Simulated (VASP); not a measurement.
# Pt (Fm-3m) in VASP: a series of runs

The runs below take Pt through single point, relaxation of cell and atoms, with PBEsol.

Everything below comes from runs of VASP 6.6.1. Logs are shortened: lines on timing, memory, paths and dates and some standing lists are left out, and cuts for length are marked.

**1. The cell of the first run**

It takes space group Fm-3m (No. 225, cubic). The conventional cell has a = 3.918 Å, b = 3.918 Å, c = 3.918 Å, α = 90.00°, β = 90.00°, γ = 90.00°. Within 3.7 Å of Pt (site symmetry m-3m) lie 12 Pt at 2.77 Å.

**2. Single point, PBEsol**

Contents of INCAR:

```
ALGO = Normal
EDIFF = 1E-6
ENCUT = 500
GGA = PS
GGA_COMPAT = F
ISIF = 2
ISMEAR = -1
LASPH = T
LCHARG = F
LREAL = F
LWAVE = F
NBANDS = 11
NELM = 120
PREC = Accurate
SIGMA = 0.05
```

Contents of KPOINTS:

```
k-points
0
Gamma
  18 18 18
```

Contents of POSCAR:

```
Pt
1.0
    0.0000000000      1.9591311692      1.9591311692
    1.9591311692      0.0000000000      1.9591311692
    1.9591311692      1.9591311692      0.0000000000
Pt
1
Direct
    0.0000000000      0.0000000000      0.0000000000
```

Potentials or basis: VASP PAW PBE potentials, release 64 (Pt).

Run with:

```console
cat potpaw_PBE.64/Pt/POTCAR > POTCAR
mpirun -np 1 vasp_std > vasp.out
```

OUTCAR:

```text
EDIFF = 1E-6
   ENCUT = 500
   GGA = PS
   ISIF = 2
   ISMEAR = -1
   LASPH = T
   LREAL = F
   NELM = 120
   PREC = Accurate

 ion  position               nearest neighbor table
   1  0.000  0.000  0.000-

  LATTYP: Found a face centered cubic cell.
 ALAT       =     3.9182623384

  Lattice vectors:

 A1 = (   0.0000000000,   1.9591311692,   1.9591311692)
 A2 = (   1.9591311692,   0.0000000000,   1.9591311692)
 A3 = (   1.9591311692,   1.9591311692,   0.0000000000)

Analysis of symmetry for initial positions (statically):
=====================================================================
 Subroutine PRICEL returns:
 Original cell was already a primitive cell.

 Routine SETGRP: Setting up the symmetry group for a
 face centered cubic supercell.

 Subroutine GETGRP returns: Found 48 space group operations
 (whereof 48 operations were pure point group operations)
 out of a pool of 48 trial point group operations.

The static configuration has the point symmetry O_h .

Analysis of symmetry for dynamics (positions and initial velocities):
=====================================================================
 Subroutine PRICEL returns:
 Original cell was already a primitive cell.

 Routine SETGRP: Setting up the symmetry group for a
 face centered cubic supercell.

 Subroutine GETGRP returns: Found 48 space group operations
 (whereof 48 operations were pure point group operations)
 out of a pool of 48 trial point group operations.

The dynamic configuration has the point symmetry O_h .

 Subroutine INISYM returns: Found 48 space group operations
 (whereof 48 operations are pure point group operations),
 and found     1 'primitive' translations

----------------------------------------------------------------------------------------

                                     Primitive cell

  volume of cell :      15.0391

  direct lattice vectors                    reciprocal lattice vectors
     0.000000000  1.959131169  1.959131169    -0.255215173  0.255215173  0.255215173
     1.959131169  0.000000000  1.959131169     0.255215173 -0.255215173  0.255215173
     1.959131169  1.959131169  0.000000000     0.255215173  0.255215173 -0.255215173

  length of vectors
     2.770629870  2.770629870  2.770629870     0.442045646  0.442045646  0.442045646

  position of ions in fractional coordinates (direct lattice)
     0.000000000  0.000000000  0.000000000

  ion indices of the primitive-cell ions
   primitive index   ion index
                 1           1

----------------------------------------------------------------------------------------

 KPOINTS: k-points

Automatic generation of k-mesh.
 Grid dimensions read from file:
 generate k-points for:   18   18   18

 Generating k-lattice:

  Cartesian coordinates                     Fractional coordinates (reciprocal lattice)
    -0.014178621  0.014178621  0.014178621     0.055555556  0.000000000  0.000000000
     0.014178621 -0.014178621  0.014178621     0.000000000  0.055555556  0.000000000
     0.014178621  0.014178621 -0.014178621     0.000000000  0.000000000  0.055555556

  Length of vectors
     0.024558091  0.024558091  0.024558091

  Shift w.r.t. Gamma in fractional coordinates (k-lattice)
     0.000000000  0.000000000  0.000000000

 Subroutine IBZKPT returns following result:
 ===========================================

 Found    195 irreducible k-points:

 Following reciprocal coordinates:
            Coordinates               Weight
  0.000000  0.000000  0.000000      1.000000
  0.055556  0.000000  0.000000      8.000000
  0.111111  0.000000  0.000000      8.000000
  0.166667  0.000000  0.000000      8.000000
  0.222222  0.000000  0.000000      8.000000
  0.277778  0.000000  0.000000      8.000000
[... 16 lines left out ...]
 -0.277778  0.055556  0.000000     24.000000
 -0.222222  0.055556  0.000000     24.000000
 [... further k-points ...]
   k-points           NKPTS =    195   k-points in BZ     NKDIM =    195   number of bands    NBANDS=     11
   number of dos      NEDOS =    301   number of ions     NIONS =      1
   total plane-waves  NPLWV =   8000
   dimension x,y,z NGX =    20 NGY =   20 NGZ =   20
   dimension x,y,z NGXF=    40 NGYF=   40 NGZF=   40
   ions per type =               1
   NGX,Y,Z   is equivalent  to a cutoff of  12.00, 12.00, 12.00 a.u.
   NGXF,Y,Z  is equivalent  to a cutoff of  24.00, 24.00, 24.00 a.u.
 SYSTEM =  unknown system
   PREC   = accura    normal or accurate (medium, high low for compatibility)
   ISTART =      0    job   : 0-new  1-cont  2-samecut
   ICHARG =      2    charge: 1-file 2-atom 10-const
   ISPIN  =      1    spin polarized calculation?
   LNONCOLLINEAR =      F non collinear calculations
   LSORBIT =      F    spin-orbit coupling
   LASPH  =      T    aspherical Exc in radial PAW
   ENCUT  =  500.0 eV  36.75 Ry    6.06 a.u.   5.05  5.05  5.05*2*pi/ulx,y,z
   NELM   =    120;   NELMIN=  2; NELMDL= -5     # of ELM steps
   EDIFF  = 0.1E-05   stopping-criterion for ELM
   LREAL  =      F    real-space projection
   EDIFFG = 0.1E-04   stopping-criterion for IOM
   NSW    =      0    number of steps for IOM
   IBRION =     -1    ionic relax: 0-MD 1-quasi-New 2-CG
   NFREE  =      0    steps in history (QN), initial steepest desc. (CG)
   ISIF   =      2    stress and relaxation
   ISYM   =      2    0-nonsym 1-usesym 2-fastsym
   POTIM  = 0.5000    time-step for ionic-motion
   TEBEG  =    0.0;   TEEND  =   0.0 temperature during run
   PSTRESS=    0.0 pullay stress
   NELECT =      10.0000    total number of electrons
   NUPDOWN=      -1.0000    fix difference up-down
   EMIN   =  10.00;   EMAX   =-10.00  energy-range for DOS
   EFERMI =   0.00;   METHOD = LEGACY
   ISMEAR =    -1;   SIGMA  =   0.05  broadening in eV -4-tet -1-fermi 0-gaus
   EFERMI_NEDOS =   21; number of points for ismear=-14 and -15
   IALGO  =     38    algorithm
   IMIX   =      4    mixing-type and parameters
     AMIX     =   0.40;   BMIX     =  1.00
     AMIX_MAG =   1.60;   BMIX_MAG =  1.00
  volume/ion in A,a.u.               =      15.04       101.49
  Fermi-wavevector in a.u.,A,eV,Ry     =   1.428898  2.700226 27.779700  2.041750
  Thomas-Fermi vector in A             =   2.548910
   LORBIT       =      0    0 simple, 1 ext, 2 COOP (PROOUT), +10 PAW based schemes
   GGA     = PS    functional components
   LHFCALC =     F    Hartree Fock is set to
   AEXX    =    0.0000 exact exchange contribution
   IVDW    =     0    specifies the selected vdW correction
   LEPSILON=     F    determine dielectric tensor
   LRPA    =     F    only Hartree local field effects (RPA)
 non-spin polarized calculation
  energy-cutoff  :      500.00
  volume of cell :       15.04
 maximum number of plane-waves:       392
   NGX = 11   NGY = 11   NGZ = 11

 number of electron      10.0000001 magnetization

 Free energy of the ion-electron system (eV)
  ---------------------------------------------------
  ext. energy  EPLUGINS =         0.00000000
  ---------------------------------------------------
  free energy    TOTEN  =        -6.96869220 eV

  energy without entropy =       -6.95213572  energy(sigma->0) =       -6.96041396

 E-fermi :  11.1521     XC(G=0): -13.6450

 val. band max:       11.1515320371   @ k =  -0.3333   0.3889   0.1111
 cond. band min:      11.1632498918   @ k =   0.3889   0.2222   0.0000
 fundamental gap:      0.0117178547
 Fermi energy:        11.1521252099

 k-point     1 :       0.0000    0.0000    0.0000
  band No.  band energies     occupation
      1       0.8225      2.00000
      2       7.3263      2.00000
      3       7.3263      2.00000
      4       7.3263      2.00000
      5       9.5144      2.00000
      6       9.5144      2.00000
      7      25.7670      0.00000
      8      30.7396      0.00000
      9      30.7396      0.00000
     10      30.7396      0.00000
     11      36.0486      0.00000

 k-point     2 :       0.0556    0.0000    0.0000
  band No.  band energies     occupation
      1       0.9474      2.00000
      2       7.2695      2.00000
      3       7.3766      2.00000
      4       7.3766      2.00000
      5       9.4857      2.00000
      6       9.4857      2.00000
      7      25.9633      0.00000
      8      30.0652      0.00000
      9      30.9323      0.00000
     10      30.9323      0.00000
     11      36.7950      0.00000

 k-point     3 :       0.1111    0.0000    0.0000
  band No.  band energies     occupation
      1       1.3109      2.00000
      2       7.1233      2.00000
      3       7.5081      2.00000
      4       7.5081      2.00000
      5       9.4242      2.00000
      6       9.4242      2.00000
      7      26.4980      0.00000
      8      28.6561      0.00000
      9      31.4923      0.00000
     10      31.4923      0.00000
     11      37.6348      0.00000

 k-point     4 :       0.1667    0.0000    0.0000
  band No.  band energies     occupation
      1       1.8737      2.00000
      2       6.9590      2.00000
      3       7.6567      2.00000
      4       7.6567      2.00000
      5       9.4066      2.00000
      6       9.4066      2.00000
      7      27.0292      0.00000
      8      27.1991      0.00000
      9      32.3623      0.00000
     10      32.3623      0.00000
     11      36.0799      0.00000
[... 239 lines left out ...]
 k-point    22 :      -0.3333    0.0556    0.0000
  band No.  band energies     occupation
      1       3.7469      2.00000
      2       7.4285      2.00000
      3       7.5434      2.00000
      4       7.9335      2.00000
      5      10.2020      2.00000
      6      10.9486      1.96645
      7      20.7968      0.00000
      8      26.4409      0.00000
      9      30.7748      0.00000
     10      32.7505      0.00000
     11      35.9453      0.00000

 k-point    23 :      -0.2778    0.0556    0.0000
  band No.  band energies     occupation
      1       3.4436      2.00000
      2       7.1408      2.00000
      3       7.6124      2.00000
      4       7.6893      2.00000
      5       9.7041      2.00000
      6      10.4422      2.00000
      7      22.8682      0.00000
      8      27.1662      0.00000
      9      31.7022      0.00000
     10      34.3333      0.00000
     11      34.5677      0.00000

 k-point    24 :      -0.2222    0.0556    0.0000
  band No.  band energies     occupation
      1       2.8777      2.00000
      2       6.8225      2.00000
      3       7.7229      2.00000
      4       7.7920      2.00000
      5       9.3129      2.00000
      6       9.9998      2.00000
      7      24.8072      0.00000
      8      27.6862      0.00000
      9      32.2066      0.00000
     10      33.6176      0.00000
     11      34.8754      0.00000

 [... further k-points ...]

------------------------ aborting loop because EDIFF is reached ----------------------------------------

  FORCE on cell =-STRESS in cart. coord.  units (eV):
  Direction    XX          YY          ZZ          XY          YZ          ZX
  --------------------------------------------------------------------------------------
  -------------------------------------------------------------------------------------
  Total       -0.0380205     -0.0380205     -0.0380205     -0.0000000      0.0000000      0.0000000
  in kB       -4.0504920     -4.0504920     -4.0504920     -0.0000000      0.0000000      0.0000000
  external PRESSURE =      -4.0504920 kB  Pullay stress =       0.0000000 kB

 VOLUME and BASIS-vectors are now :
 -----------------------------------------------------------------------------
  energy-cutoff  :      500.00
  volume of cell :       15.04
      direct lattice vectors                 reciprocal lattice vectors
     0.000000000  1.959131169  1.959131169    -0.255215173  0.255215173  0.255215173
     1.959131169  0.000000000  1.959131169     0.255215173 -0.255215173  0.255215173
     1.959131169  1.959131169  0.000000000     0.255215173  0.255215173 -0.255215173

 POSITION                                       TOTAL-FORCE (eV/Angst)
 -----------------------------------------------------------------------------------
      0.00000      0.00000      0.00000         0.000000      0.000000      0.000000
 -----------------------------------------------------------------------------------
    total drift:                                0.000000     -0.000000      0.000000

  FREE ENERGIE OF THE ION-ELECTRON SYSTEM (eV)
  ---------------------------------------------------
  free  energy   TOTEN  =        -6.9686921979 eV

  energy  without entropy=       -6.9521357162  energy(sigma->0) =       -6.96041396
```

Run time: 26 s. Hardware: 1 thread of Intel Xeon 8481C, shared host; peak memory 0.15 GiB.

What came out:

| Item | Value |
| --- | --- |
| Free energy | -6.9687 eV |
| Pressure | -0.4 GPa |
| Band gap on the k mesh | zero (bands 5 and 6 overlap by 2.24 eV) |

Levels at points of the mesh, in eV from the Fermi level:
```
           k point  band 1  band 2  band 3  band 4  band 5  band 6  band 7  band 8  band 9  band 10
(0.00, 0.00, 0.00)  -10.33   -3.83   -3.83   -3.83   -1.64   -1.64   14.61   19.59   19.59    19.59
(0.50, 0.00, 0.00)   -7.40   -3.89   -3.89   -0.56    0.04    0.04    5.82   14.17   18.96    18.96
(0.50, 0.50, 0.00)   -7.14   -6.68    0.02    0.49    0.49    1.70    8.86   11.34   11.34    20.13
```

Caveat: the PAW data sets were made with another functional, which shifts forces and pressure a little; spin-orbit coupling is left out, which moves the levels of the heavy elements.

**3. Relaxation of cell and atoms, PBEsol**

This run uses another cell than the first one, of 15.08 Å³/atom.

Contents of INCAR:

```
PREC = Accurate
ENCUT = 500
EDIFF = 1E-7
ISMEAR = -1
SIGMA = 0.05
LREAL = F
LASPH = T
NELM = 120
ALGO = Normal
ISIF = 3
LWAVE = F
LCHARG = F
GGA = PS
IBRION = 2
NSW = 50
EDIFFG = -0.03
GGA_COMPAT = F
NELMIN = 4
```

Contents of KPOINTS:

```
regular mesh
0
Gamma
  18 18 18
```

Contents of POSCAR:

```
Pt
1.0
    0.0000000000      1.9609000000      1.9609000000
    1.9609000000      0.0000000000      1.9609000000
    1.9609000000      1.9609000000      0.0000000000
Pt
1
Direct
    0.0000000000      0.0000000000      0.0000000000
```

Potentials or basis: VASP PAW PBE potentials, release 64 (Pt).

Run with:

```console
cat potpaw_PBE.64/Pt/POTCAR > POTCAR
mpirun -np 1 vasp_std > vasp.out
```

Wall time 67 s (1 thread of Intel Xeon 8481C, shared host); peak memory 0.15 GiB.

Results (log left out):

* Free energy: -6.9688 eV
* Relaxed volume: 15.02 Å³/atom
* Relaxed cell: a = 2.769 Å, b = 2.769 Å, c = 2.769 Å, α = 60.00°, β = 60.00°, γ = 60.00°
* Space group after relaxing (to 0.1 Å): Fm-3m (No. 225)
* Energy gained by relaxing: 0.2 meV/atom
* Ionic steps: 3
* Pressure after relaxing: 0.0 GPa
* Band gap on the k mesh: zero (bands 5 and 6 overlap by 2.25 eV)

The path:
```csv
step,energy change (eV),largest force (eV/Å),pressure (GPa),volume (Å³)
1,0.0000,0.0000,-1.18,15.08
2,0.0017,0.0000,3.58,14.84
3,-0.0002,0.0000,0.00,15.02
```

Final structure:
```
Pt
1.0
     0.00000    1.95819    1.95819
     1.95819    0.00000    1.95819
     1.95819    1.95819    0.00000
Pt
1
Direct
  0.00000 0.00000 0.00000
```

Levels at points of the mesh, in eV from the Fermi level:
| k point | band 3 | band 4 | band 5 | band 6 | band 7 | band 8 |
| --- | --- | --- | --- | --- | --- | --- |
| (0.00, 0.00, 0.00) | -3.83 | -3.83 | -1.64 | -1.64 | 14.61 | 19.59 |
| (0.50, 0.00, 0.00) | -3.89 | -0.57 | 0.04 | 0.04 | 5.83 | 14.16 |
| (0.50, 0.50, 0.00) | 0.02 | 0.49 | 0.49 | 1.70 | 8.87 | 11.35 |

Caveat: the PAW data sets were made with another functional, which shifts forces and pressure a little; spin-orbit coupling is left out, which moves the levels of the heavy elements.
